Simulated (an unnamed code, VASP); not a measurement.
# One calculation of Sr, two programs

INCAR

```
SYSTEM = Sr
ALGO = Fast ; EDIFF = 1E-7
ENCUT = 520 ; GGA = PS
ISIF = 2 ; ISMEAR = 0
LASPH = .True. ; LCHARG = .False.
LREAL = .False. ; LWAVE = .False.
NBANDS = 17 ; NELM = 60
PREC = Accurate ; SIGMA = 0.15
```

Contents of KPOINTS:

```
k-points
0
Gamma
  12 12 8
  0 0 0
```

The input POSCAR:

```
Sr
1.0
    4.1376002118      0.0000000000      0.0000000000
   -2.0688001059      3.5832668942      0.0000000000
    0.0000000000      0.0000000000      7.3320000000
Sr
2
Direct
    0.3333333333      0.6666666667      0.2500000000
    0.6666666667      0.3333333333      0.7500000000
```

Input for the unnamed code:

```yaml
crystal:
  lattice:
    - [4.1376002118, 0.0, 0.0]
    - [-2.0688001059, 3.5832668942, 0.0]
    - [0.0, 0.0, 7.332]
  atoms:
    - { symbol: Sr, position: [0.3333333333, 0.6666666667, 0.25] }
    - { symbol: Sr, position: [0.6666666667, 0.3333333333, 0.75] }
basis:
  ecutwfc: 420
kpoints:
  mp_grid: { grid: [12, 12, 8] }
hamiltonian:
  xc: pbesol
scf:
  occupations: { method: gaussian, width: 0.15 }
output:
  forces: true
  stress: true
  eigenvalues: true
```

Change from the starting cell: strain -0.040 along x and y, +0.040 along z, atoms carried along.

Alike in both runs: task single point; functional PBEsol; k mesh 12 × 12 × 8; occupations gaussian, width 0.15 eV; no spin polarisation.

```csv
,VASP,unnamed code
version,VASP 6.6.1,unnamed code
potentials or method,"VASP PAW PBE potentials, release 64 (Sr_sv)","scalar-relativistic, plane waves, PAW"
plane-wave cutoff (eV),520,420
valence electrons in the cell,20,20
```

```tsv
	VASP	unnamed code	unnamed code less VASP
gap on the k mesh at the Fermi level (eV)	none	none	-
pressure (GPa)	-0.4	-0.4	-0.01
traceless stress, the component that is largest in VASP (GPa)	-1.18	-1.18	+0.002
```

VASP's potentials were made for PBE, not for PBEsol. A gap of «none» marks a metal or a gap that the smearing closes. With one functional, cell and mesh, what is left measures potentials, basis and numerics.

Run times:

|  | unnamed code | VASP |
| --- | --- | --- |
| wall time | 7.3 s | not given |
| run on | 1 thread | 1 core |
| processor | Arm Neoverse V1 | Intel Xeon 8259CL |
| launch command | `dft run input.yaml --threads 1 --pin off --max-ram 2560MiB --backend cpu --events-out ev --progress --plain --runs-dir out` | `mpirun -np 1 vasp_std > vasp.out` |

Each time is that of a single run on a shared host, so it is rough. A time includes anything else that the run computed. The unnamed code was a development build. These times show the scale of the cost.
